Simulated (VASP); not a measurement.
P: single point with PBE-based screened hybrid with 20 % exact exchange

P:

```
P
1.0
     1.72573    0.99635    3.12968
    -1.72573    0.99635    3.12968
     0.00000   -1.99270    3.12968
P
2
Direct
  0.77292 0.77292 0.77292
  0.22708 0.22708 0.22708
```

```yaml
Program: VASP 6.6.1
Task: single point
Functional: PBE-based screened hybrid with 20 % exact exchange
Potentials_or_basis: VASP PAW PBE potentials, release 64 (P)
Cutoff: 520 eV
k_mesh: 5 × 5 × 5
Occupations: fermi-dirac, width 0.05 eV
Spin: no spin polarisation
```

| Property | Result |
| --- | --- |
| Pressure | -0.8 GPa |
| Largest force | 0.203 eV/Å |
| Band gap on the k mesh | zero (filled and empty bands overlap) |

Forces in eV/Å, atoms in the order of the input:
```
P    0.000  0.000  0.203
P    0.000  0.000 -0.203
```

Stress tensor (GPa, compression positive):
```
-0.73  0.00  0.00
 0.00 -0.73  0.00
 0.00  0.00 -1.02
```

Levels at points of the mesh, in eV from the Fermi level:
```tsv
k point	band 1	band 2	band 3	band 4	band 5	band 6	band 7	band 8	band 9	band 10
(0.00, 0.00, 0.00)	-18.33	-4.20	-3.79	-3.50	-3.50	1.51	2.90	2.90	6.17	6.17
```

It took 12 min on 1 thread of Intel(R) Xeon(R) Platinum 8259CL CPU @ 2.50GHz (Skylake/Cascade Lake), with other jobs on the host, peak memory 0.25 GiB.

Caveat: the k points lie up to 0.44 Å⁻¹ apart; the PAW data sets were made with another functional, which shifts forces and pressure a little.
